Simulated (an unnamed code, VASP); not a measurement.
# One calculation of Si, two programs

The input INCAR:

```
  PREC = Accurate
  ENCUT = 600
  EDIFF = 1E-6
  ISMEAR = 0
  SIGMA = 0.1
  LREAL = False
  LASPH = True
  NELM = 60
  ALGO = Normal
  ISIF = 3
  LWAVE = False
  LCHARG = False
  GGA = PE
  IBRION = 2
  NSW = 90
  EDIFFG = -0.04
```

File KPOINTS:

```
Automatic mesh
0
Gamma
  4 4 4
```

Contents of POSCAR:

```
Si
1.0
   -3.3318686700      3.3318686700      2.9941404200
    3.3318686700     -3.3318686700      2.9941404200
    3.3318686700      3.3318686700     -2.9941404200
Si
8
Direct
    0.7554327700      0.1131968600      0.2321106300
    0.8810862300      0.5233221400      0.7678893700
    0.1131968600      0.7554327700      0.2321106300
    0.4766778600      0.2445672300      0.3577641000
    0.8868031400      0.1189137700      0.6422359000
    0.5233221400      0.8810862300      0.7678893700
    0.2445672300      0.4766778600      0.3577641000
    0.1189137700      0.8868031400      0.6422359000
```

Input for the unnamed code:

```yaml
crystal:
  lattice:
    - [-3.33186867, 3.33186867, 2.99414042]
    - [3.33186867, -3.33186867, 2.99414042]
    - [3.33186867, 3.33186867, -2.99414042]
  atoms:
    - { symbol: Si, position: [0.75543277, 0.11319686, 0.23211063] }
    - { symbol: Si, position: [0.88108623, 0.52332214, 0.76788937] }
    - { symbol: Si, position: [0.11319686, 0.75543277, 0.23211063] }
    - { symbol: Si, position: [0.47667786, 0.24456723, 0.3577641] }
    - { symbol: Si, position: [0.88680314, 0.11891377, 0.6422359] }
    - { symbol: Si, position: [0.52332214, 0.88108623, 0.76788937] }
    - { symbol: Si, position: [0.24456723, 0.47667786, 0.3577641] }
    - { symbol: Si, position: [0.11891377, 0.88680314, 0.6422359] }
basis:
  ecutwfc: 420
kpoints:
  mp_grid: { grid: [4, 4, 4] }
hamiltonian:
  xc: pbe
scf:
  occupations: { method: gaussian, width: 0.1 }
  lower_state_search: "off"
output:
  forces: true
  stress: true
  eigenvalues: true
relax:
  adjacent_minimum: "off"
  f_tol: 0.04
  max_steps: 70
  cell: { stress_tol: 0.4 }
```

Alike in both runs: task relaxation of cell and atoms; functional PBE; k mesh 4 × 4 × 4; occupations gaussian, width 0.1 eV; no spin polarisation.

```csv
,VASP,unnamed code
version,VASP 6.6.1,unnamed code
potentials or method,"VASP PAW PBE potentials, release 64 (Si), cutoff 600 eV","scalar-relativistic, plane waves, PAW"
valence electrons in the cell,32,32
```

|  | VASP | unnamed code | unnamed code less VASP |
| --- | --- | --- | --- |
| gap on the k mesh at the Fermi level, each at its own relaxed structure (eV) | none | none | - |
| relaxed volume (Å³/atom) | 20.66 | 20.64 | -0.017 |
| relaxed cell length with the largest relative difference (Å) | 6.006 | 6.005 | -0.0017 |

A gap of «none» marks a metal or a gap that the smearing closes.

Noted on VASP's run: the volume moved by over 15 %.

Time and hardware:

- unnamed code: 21 s of wall time on 1 thread of an Arm Neoverse V2, started by `dft run input.yaml --threads 1 --pin off --max-ram 2560MiB --backend cpu --events-out ev --progress --plain --runs-dir out`.

Each run was timed once on a shared host, so it is rough. The unnamed code's time covers its whole relaxation, of 6 steps. The unnamed code was a development build.
